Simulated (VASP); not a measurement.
# GaAs in VASP: notebook

Runs on GaAs. Level: PBE. Tasks: single point.

Program: VASP 6.6.1. These are calculated values, not measurements. Logs are shortened: lines on timing, memory, paths and dates and some standing lists are left out, and cuts for length are marked.

### 1 The cell of the first run

The cell holds a slab with vacuum, 2 atoms: a = 4.248 Å, b = 4.248 Å, c = 28.000 Å, α = 90.00°, β = 90.00°, γ = 120.00°.

### 2 Single point, PBE

INCAR reads:

```
  PREC = Accurate
  ENCUT = 400
  EDIFF = 1E-6
  ISMEAR = 0
  SIGMA = 0.02
  LREAL = F
  LASPH = T
  NELM = 120
  ALGO = Normal
  ISIF = 2
  LWAVE = F
  LCHARG = F
  LDIPOL = T
  IDIPOL = 3
  DIPOL = 0.5 0.5 0.500
  GGA = PE
  NBANDS = 16
  GGA_COMPAT = F
  NELMDL = -8
```

KPOINTS reads:

```
regular mesh
0
Gamma
  9 9 1
```

POSCAR reads:

```
GaAs
1.0
    4.2480000000      0.0000000000      0.0000000000
   -2.1240000000      3.6788759153      0.0000000000
    0.0000000000      0.0000000000     28.0000000000
Ga As
1 1
Direct
    0.3333333333      0.6666666667      0.5000000000
    0.6666666667      0.3333333333      0.5000000000
```

Potentials or basis: VASP PAW PBE potentials, release 64 (Ga_d, As).

Command:

```bash
$ cat potpaw_PBE.64/Ga_d/POTCAR potpaw_PBE.64/As/POTCAR > POTCAR
$ mpirun -np 1 vasp_std > vasp.out
```

OUTCAR:

```text
PREC = Accurate
   ENCUT = 400
   EDIFF = 1E-6
   ISMEAR = 0
   LREAL = F
   LASPH = T
   NELM = 120
   ISIF = 2
   GGA = PE
   NELMDL = -8

 ion  position               nearest neighbor table
   1  0.333  0.667  0.500-   2 2.45   2 2.45   2 2.45
   2  0.667  0.333  0.500-   1 2.45   1 2.45   1 2.45

  LATTYP: Found a hexagonal cell.
 ALAT       =     4.2480000000
 C/A-ratio  =     6.5913370998

  Lattice vectors:

 A1 = (   4.2480000000,   0.0000000000,   0.0000000000)
 A2 = (  -2.1240000000,   3.6788759153,   0.0000000000)
 A3 = (   0.0000000000,   0.0000000000,  28.0000000000)

Analysis of symmetry for initial positions (statically):
=====================================================================
 Subroutine PRICEL returns:
 Original cell was already a primitive cell.

 Routine SETGRP: Setting up the symmetry group for a
 hexagonal supercell.

 Subroutine GETGRP returns: Found 12 space group operations
 (whereof 12 operations were pure point group operations)
 out of a pool of 24 trial point group operations.

The static configuration has the point symmetry D_3h.

Analysis of symmetry for dynamics (positions and initial velocities):
=====================================================================
 Subroutine PRICEL returns:
 Original cell was already a primitive cell.

 Routine SETGRP: Setting up the symmetry group for a
 hexagonal supercell.

 Subroutine GETGRP returns: Found 12 space group operations
 (whereof 12 operations were pure point group operations)
 out of a pool of 24 trial point group operations.

The dynamic configuration has the point symmetry D_3h.

 Subroutine INISYM returns: Found 12 space group operations
 (whereof 12 operations are pure point group operations),
 and found     1 'primitive' translations

----------------------------------------------------------------------------------------

                                     Primitive cell

  volume of cell :     437.5802

  direct lattice vectors                    reciprocal lattice vectors
     4.248000000  0.000000000  0.000000000     0.235404896  0.135911080  0.000000000
    -2.124000000  3.678875915  0.000000000     0.000000000  0.271822161  0.000000000
     0.000000000  0.000000000 28.000000000     0.000000000  0.000000000  0.035714286

  length of vectors
     4.248000000  4.248000000 28.000000000     0.271822161  0.271822161  0.035714286

  position of ions in fractional coordinates (direct lattice)
     0.333333333  0.666666667  0.500000000
     0.666666667  0.333333333  0.500000000

  ion indices of the primitive-cell ions
   primitive index   ion index
                 1           1
                 2           2

----------------------------------------------------------------------------------------

 KPOINTS: regular mesh

Automatic generation of k-mesh.
 Grid dimensions read from file:
 generate k-points for:    9    9    1

 Generating k-lattice:

  Cartesian coordinates                     Fractional coordinates (reciprocal lattice)
     0.026156100  0.015101231  0.000000000     0.111111111  0.000000000  0.000000000
     0.000000000  0.030202462  0.000000000     0.000000000  0.111111111  0.000000000
     0.000000000  0.000000000  0.035714286     0.000000000  0.000000000  1.000000000

  Length of vectors
     0.030202462  0.030202462  0.035714286

  Shift w.r.t. Gamma in fractional coordinates (k-lattice)
     0.000000000  0.000000000  0.000000000

 Subroutine IBZKPT returns following result:
 ===========================================

 Found     12 irreducible k-points:

 Following reciprocal coordinates:
            Coordinates               Weight
  0.000000  0.000000  0.000000      1.000000
  0.111111 -0.000000  0.000000      6.000000
  0.222222 -0.000000  0.000000      6.000000
  0.333333 -0.000000  0.000000      6.000000
  0.444444 -0.000000  0.000000      6.000000
  0.111111  0.111111  0.000000      6.000000
  0.222222  0.111111  0.000000     12.000000
  0.333333  0.111111  0.000000     12.000000
  0.444444  0.111111  0.000000      6.000000
  0.222222  0.222222  0.000000      6.000000
  0.333333  0.222222  0.000000     12.000000
  0.333333  0.333333  0.000000      2.000000
   k-points           NKPTS =     12   k-points in BZ     NKDIM =     12   number of bands    NBANDS=     16
   number of dos      NEDOS =    301   number of ions     NIONS =      2
   total plane-waves  NPLWV = 150528
   dimension x,y,z NGX =    28 NGY =   28 NGZ =  192
   dimension x,y,z NGXF=    56 NGYF=   56 NGZF=  384
   ions per type =               1   1
   NGX,Y,Z   is equivalent  to a cutoff of  10.96, 10.96, 11.40 a.u.
   NGXF,Y,Z  is equivalent  to a cutoff of  21.92, 21.92, 22.80 a.u.
 SYSTEM =  unknown system
   PREC   = accura    normal or accurate (medium, high low for compatibility)
   ISTART =      0    job   : 0-new  1-cont  2-samecut
   ICHARG =      2    charge: 1-file 2-atom 10-const
   ISPIN  =      1    spin polarized calculation?
   LNONCOLLINEAR =      F non collinear calculations
   LSORBIT =      F    spin-orbit coupling
   LASPH  =      T    aspherical Exc in radial PAW
   ENCUT  =  400.0 eV  29.40 Ry    5.42 a.u.   6.93  6.93 45.66*2*pi/ulx,y,z
   NELM   =    120;   NELMIN=  2; NELMDL= -8     # of ELM steps
   EDIFF  = 0.1E-05   stopping-criterion for ELM
   LREAL  =      F    real-space projection
   EDIFFG = 0.1E-04   stopping-criterion for IOM
   NSW    =      0    number of steps for IOM
   IBRION =     -1    ionic relax: 0-MD 1-quasi-New 2-CG
   NFREE  =      0    steps in history (QN), initial steepest desc. (CG)
   ISIF   =      2    stress and relaxation
   ISYM   =      2    0-nonsym 1-usesym 2-fastsym
   POTIM  = 0.5000    time-step for ionic-motion
   TEBEG  =    0.0;   TEEND  =   0.0 temperature during run
   PSTRESS=    0.0 pullay stress
   NELECT =      18.0000    total number of electrons
   NUPDOWN=      -1.0000    fix difference up-down
   EMIN   =  10.00;   EMAX   =-10.00  energy-range for DOS
   EFERMI =   0.00;   METHOD = LEGACY
   ISMEAR =     0;   SIGMA  =   0.02  broadening in eV -4-tet -1-fermi 0-gaus
   EFERMI_NEDOS =   21; number of points for ismear=-14 and -15
   IALGO  =     38    algorithm
   IMIX   =      4    mixing-type and parameters
     AMIX     =   0.40;   BMIX     =  1.00
     AMIX_MAG =   1.60;   BMIX_MAG =  1.00
  volume/ion in A,a.u.               =     218.79      1476.47
  Fermi-wavevector in a.u.,A,eV,Ry     =   0.565127  1.067936  4.345280  0.319369
  Thomas-Fermi vector in A             =   1.602976
   LORBIT       =      0    0 simple, 1 ext, 2 COOP (PROOUT), +10 PAW based schemes
   GGA     = PE    functional components
   LHFCALC =     F    Hartree Fock is set to
   AEXX    =    0.0000 exact exchange contribution
   IVDW    =     0    specifies the selected vdW correction
   LEPSILON=     F    determine dielectric tensor
   LRPA    =     F    only Hartree local field effects (RPA)
 non-spin polarized calculation
 Gauss-broadening in eV      SIGMA  =   0.02
  energy-cutoff  :      400.00
  volume of cell :      437.58
 maximum number of plane-waves:      7978
 NGX is ok and might be reduce to    28
   NGX = 13   NGY = 13   NGZ = 91

 number of electron      18.0000017 magnetization

 dipolmoment           0.000000      0.000000      0.000000 electrons x Angstroem

 Free energy of the ion-electron system (eV)
  ---------------------------------------------------
  ext. energy  EPLUGINS =         0.00000000
  ---------------------------------------------------
  free energy    TOTEN  =        -7.26801621 eV

  energy without entropy =       -7.26773760  energy(sigma->0) =       -7.26787690

 E-fermi :  -4.2325     XC(G=0):  -1.5058

 val. band max:       -4.4099978071   @ k =   0.3333   0.2222   0.0000
 cond. band min:      -4.2324656709   @ k =   0.3333   0.3333   0.0000
 fundamental gap:      0.1775321363
 Fermi energy:        -4.2324656709

 k-point     1 :       0.0000    0.0000    0.0000
  band No.  band energies     occupation
      1     -19.3019      2.00000
      2     -19.2038      2.00000
      3     -19.2038      2.00000
      4     -19.1883      2.00000
      5     -19.1883      2.00000
      6     -15.4134      2.00000
[... 8 lines left out ...]
     15       0.9790      0.00000
     16       1.2811      0.00000

 k-point     2 :       0.1111   -0.0000    0.0000
  band No.  band energies     occupation
      1     -19.2981      2.00000
      2     -19.2059      2.00000
      3     -19.2005      2.00000
      4     -19.1892      2.00000
      5     -19.1884      2.00000
      6     -15.3191      2.00000
[... 8 lines left out ...]
     15       1.1170      0.00000
     16       1.2205      0.00000

 k-point     3 :       0.2222   -0.0000    0.0000
  band No.  band energies     occupation
      1     -19.2887      2.00000
      2     -19.2110      2.00000
      3     -19.1920      2.00000
      4     -19.1917      2.00000
      5     -19.1888      2.00000
      6     -15.0505      2.00000
[... 8 lines left out ...]
     15       1.5006      0.00000
     16       1.5299      0.00000

 k-point     4 :       0.3333   -0.0000    0.0000
  band No.  band energies     occupation
      1     -19.2788      2.00000
      2     -19.2165      2.00000
      3     -19.1945      2.00000
      4     -19.1893      2.00000
      5     -19.1823      2.00000
      6     -14.6683      2.00000
[... 8 lines left out ...]
     15       2.2249      0.00000
     16       2.6233      0.00000
[... 96 lines left out ...]
 k-point    10 :       0.2222    0.2222    0.0000
  band No.  band energies     occupation
      1     -19.2697      2.00000
      2     -19.2231      2.00000
      3     -19.1949      2.00000
      4     -19.1903      2.00000
      5     -19.1789      2.00000
      6     -14.4691      2.00000
[... 8 lines left out ...]
     15       2.6236      0.00000
     16       2.7180      0.00000

 k-point    11 :       0.3333    0.2222    0.0000
  band No.  band energies     occupation
      1     -19.2592      2.00000
      2     -19.2306      2.00000
      3     -19.1958      2.00000
      4     -19.1911      2.00000
      5     -19.1752      2.00000
      6     -14.1918      2.00000
[... 8 lines left out ...]
     15       3.4284      0.00000
     16       3.5608      0.00000

 k-point    12 :       0.3333    0.3333    0.0000
  band No.  band energies     occupation
      1     -19.2446      2.00000
      2     -19.2437      2.00000
      3     -19.1956      2.00000
      4     -19.1918      2.00000
      5     -19.1744      2.00000
      6     -14.0859      2.00000
[... 8 lines left out ...]
     15       3.1623      0.00000
     16       3.5871      0.00000

------------------------ aborting loop because EDIFF is reached ----------------------------------------

 vacuum level on the upper side and lower side of the slab       (xc-potential included)        -0.007        -0.007

  FORCE on cell =-STRESS in cart. coord.  units (eV):
  Direction    XX          YY          ZZ          XY          YZ          ZX
  --------------------------------------------------------------------------------------
  -------------------------------------------------------------------------------------
  Total       -2.2106711     -2.2106711     -0.0592474     -0.0000000      0.0000000      0.0000000
  in kB       -8.0942579     -8.0942579     -0.2169314     -0.0000000      0.0000000      0.0000000
  external PRESSURE =      -5.4684824 kB  Pullay stress =       0.0000000 kB

 VOLUME and BASIS-vectors are now :
 -----------------------------------------------------------------------------
  energy-cutoff  :      400.00
  volume of cell :      437.58
      direct lattice vectors                 reciprocal lattice vectors
     4.248000000  0.000000000  0.000000000     0.235404896  0.135911080  0.000000000
    -2.124000000  3.678875915  0.000000000     0.000000000  0.271822161  0.000000000
     0.000000000  0.000000000 28.000000000     0.000000000  0.000000000  0.035714286

 POSITION                                       TOTAL-FORCE (eV/Angst)
 -----------------------------------------------------------------------------------
     -0.00000      2.45258     14.00000         0.000000     -0.000000      0.000000
      2.12400      1.22629     14.00000         0.000000      0.000000      0.000000
 -----------------------------------------------------------------------------------
    total drift:                                0.000005     -0.000003     -0.000000

  FREE ENERGIE OF THE ION-ELECTRON SYSTEM (eV)
  ---------------------------------------------------
  free  energy   TOTEN  =        -7.2680162104 eV

  energy  without entropy=       -7.2677375982  energy(sigma->0) =       -7.26787690

 vacuum level on the upper side and lower side of the slab         0.928         0.928
```

It took 2.3 min on 1 thread of Intel Xeon 8481C, shared host; peak memory 0.39 GiB.

Results:

```
Free energy            : -7.2680 eV
Band gap on the k mesh : zero (bands 9 and 10 overlap by 0.96 eV)
```

(Continued in part 2 of 2.)

The gap in the log of VASP goes by the Fermi energy; the results here count the filled bands.